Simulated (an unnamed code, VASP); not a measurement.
# MoS2: VASP beside the unnamed code

Contents of POSCAR:

```
MoS2
1.0
    3.1690000000      0.0000000000      0.0000000000
   -1.5845000000      2.7444345046      0.0000000000
    0.0000000000      0.0000000000     12.3240000000
Mo S
2 4
Direct
    0.6666666667      0.3333333333      0.7500000000
    0.3333333333      0.6666666667      0.2500000000
    0.6666666667      0.3333333333      0.3770000000
    0.3333333333      0.6666666667      0.8770000000
    0.6666666667      0.3333333333      0.1230000000
    0.3333333333      0.6666666667      0.6230000000
```

Contents of INCAR.step1:

```
  ALGO = Normal
  EDIFF = 1E-5
  ENCUT = 520
  GGA = PE
  ISIF = 2
  ISMEAR = 0
  KPAR = 4
  LASPH = True
  LCHARG = False
  LREAL = False
  LWAVE = True
  NBANDS = 35
  NELM = 80
  PREC = Accurate
  SIGMA = 0.01
```

The input INCAR.step2:

```
  AEXX = 0.25
  ALGO = Normal
  EDIFF = 1E-7
  ENCUT = 520
  GGA = PE
  ISIF = 2
  ISMEAR = 0
  ISTART = 1
  KPAR = 4
  LASPH = True
  LCHARG = False
  LHFCALC = True
  LREAL = False
  LWAVE = False
  NBANDS = 35
  NELM = 80
  PREC = Accurate
  PRECFOCK = Fast
  SIGMA = 0.01
```

KPOINTS

```
k-points
0
Gamma
  6 6 2
```

Contents of input:

```
crystal:
  lattice:
    - [3.169, 0.0, 0.0]
    - [-1.5845, 2.7444345046, 0.0]
    - [0.0, 0.0, 12.324]
  atoms:
    - { symbol: Mo, position: [0.6666666667, 0.3333333333, 0.75] }
    - { symbol: Mo, position: [0.3333333333, 0.6666666667, 0.25] }
    - { symbol: S, position: [0.6666666667, 0.3333333333, 0.377] }
    - { symbol: S, position: [0.3333333333, 0.6666666667, 0.877] }
    - { symbol: S, position: [0.6666666667, 0.3333333333, 0.123] }
    - { symbol: S, position: [0.3333333333, 0.6666666667, 0.623] }
kpoints:
  mp_grid: { grid: [6, 6, 2] }
  band_path:
    path:
      - [0.0, 0.0, 0.0]
      - [0.5, 0.0, 0.0]
      - [0.3333333333, 0.3333333333, 0.0]
      - [0.0, 0.0, 0.5]
      - [0.5, 0.0, 0.5]
      - [0.3333333333, 0.3333333333, 0.5]
      - [0.177083, 0.177083, 0.0]
    npoints: 1
hamiltonian:
  xc: pbe0
scf:
  occupations: { method: fixed }
  n_extra_bands: 5
output:
  forces: true
  stress: true
  eigenvalues: true
```

Alike in both runs: functional PBE0; k mesh 6 × 6 × 2; no spin polarisation.

|  | VASP | unnamed code |
| --- | --- | --- |
| version | VASP 6.6.1 | unnamed code |
| potentials or method | VASP PAW PBE potentials, release 64 (Mo_sv, S) | unnamed-code PAW |
| plane-wave cutoff (eV) | 520 | 420 |
| occupations | gaussian, width 0.01 eV | fixed |
| valence electrons in the cell | 52 | 52 |
| task | single point | band structure |

```csv
,VASP,unnamed code,unnamed code less VASP
gap on the k mesh at the Fermi level (eV),2.15,2.11,-0.035
least direct gap on the mesh (eV),2.81,2.78,-0.035
pressure (GPa),-3.2,-2.9,+0.26
"traceless stress, the component that is largest in VASP (GPa)",0.09,0.20,+0.107
rms of the force components (eV/Å),0.287,0.277,-0.0105
```

Atom by atom the forces differ by 0.010 eV/Å (rms over components).

Time and hardware:

- unnamed code: 22 s of wall time on 1 NVIDIA H100 GPU, with 2 threads of an AMD EPYC 7R13 (Zen 3).

Each time is that of a single run on a shared host, so it is rough. A time includes anything else that the run computed. The unnamed code was a development build.
